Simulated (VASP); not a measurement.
A run of VASP 6.6.1 is set up as follows.

File INCAR:

```
ALGO     = Normal         # electronic algorithm
EDIFF    = 1E-8           # SCF threshold, eV
ENCUT    = 520            # plane-wave cutoff, eV
GGA      = PE             # functional
ISIF     = 2              # what is computed and relaxed
ISMEAR   = 0              # smearing method
LASPH    = True           # aspherical terms in the spheres
LCHARG   = False          # write CHGCAR
LEFG     = True         
LREAL    = False          # projectors in reciprocal space
LWAVE    = False          # write WAVECAR
NBANDS   = 15             # bands
NELM     = 100            # most SCF steps
PREC     = Accurate       # precision mode
SIGMA    = 0.05           # smearing width, eV
```

The input KPOINTS:

```
k-points
0
Gamma
  14 14 12
```

The input POSCAR:

```
HfB2
1.0
    3.1453127744      0.0000000000      0.0000000000
   -1.5726563872      2.7239207655      0.0000000000
    0.0000000000      0.0000000000      3.4867733264
Hf B
1 2
Direct
    0.0000000000      0.0000000000      0.0000000000
    0.3333333333      0.6666666667      0.5000000000
    0.6666666667      0.3333333333      0.5000000000
```

Potentials or basis: VASP PAW PBE potentials, release 64 (Hf_pv, B).

Command:

```bash
$ cat potpaw_PBE.64/Hf_pv/POTCAR potpaw_PBE.64/B/POTCAR > POTCAR
$ mpirun -np 1 vasp_std > vasp.out
```

**Question.** Predict the band gap on the k mesh.

**Answer.** Zero (bands 8 and 9 overlap by 1.00 eV).

**Question.** What does it give for the pressure?

**Answer.** -0.4 GPa.

Stress tensor (GPa, compression positive):
```
-0.46  0.00  0.00
 0.00 -0.46  0.00
 0.00  0.00 -0.19
```

Caveat: without QUAD_EFG the Cq values of the log hold for a quadrupole moment of 1 mb, not for the nuclei; spin-orbit coupling is left out, which moves the levels of the heavy elements.

Run time: the VASP run behind this (3 atoms in its input) took 72 s (wall time) on one MPI rank of Intel Xeon 8481C. The host was shared, so the time is rough.
